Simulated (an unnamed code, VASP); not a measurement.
## One calculation of BaMg3S4, two programs

```
Mg S Ba
1.0
     5.68612    0.00000    0.00000
     0.00000    5.68612    0.00000
     0.00000    0.00000    5.68612
Mg S Ba
3 4 1
Cartesian
  2.8431 0.0000 0.0000
  0.0000 2.8431 0.0000
  0.0000 0.0000 2.8431
  0.0000 2.8431 2.8431
  2.8431 0.0000 2.8431
  2.8431 2.8431 0.0000
  0.0000 0.0000 0.0000
  2.8431 2.8431 2.8431
```

Alike in both runs: task single point; functional PBE; k mesh 4 × 4 × 4; no spin polarisation.

|  | VASP | unnamed code |
| --- | --- | --- |
| version | VASP 6.6.1 | unnamed code |
| potentials or method | VASP PAW PBE potentials, release 64 (Mg, S, Ba_sv) | plane waves, PAW |
| plane-wave cutoff (eV) | 520 | 420 |
| occupations | gaussian, width 0.01 eV | fixed |
| valence electrons in the cell | 40 | 64 |

|  | VASP | unnamed code | unnamed code less VASP |
| --- | --- | --- | --- |
| gap on the k mesh at the Fermi level (eV) | 1.06 | 1.12 | +0.061 |
| pressure (GPa) | 0.5 | 0.0 | -0.52 |

VASP's potentials hold 40 valence electrons a cell and the unnamed code's 64, so a difference there can come from the potentials and not from the codes.

Spin-orbit coupling is off throughout.

How long it took:

|  | VASP | unnamed code |
| --- | --- | --- |
| wall time | not given | 2 s |
| run on | 1 core | 2 threads |
| processor | Intel Xeon Platinum 8488C (Sapphire Rapids) | Intel Xeon 6975P-C (Granite Rapids) |
| launch command | `mpirun -np 1 vasp_std > vasp.out` | `dft run input.yaml --threads 2 --pin off --max-ram 3686MiB --backend cpu --events-out ev --progress --plain --runs-dir out` |

Each run was timed once on a host shared with other jobs, which can slow it. A time includes anything else that the run computed. The unnamed code was a development build. These times show the scale of the cost.
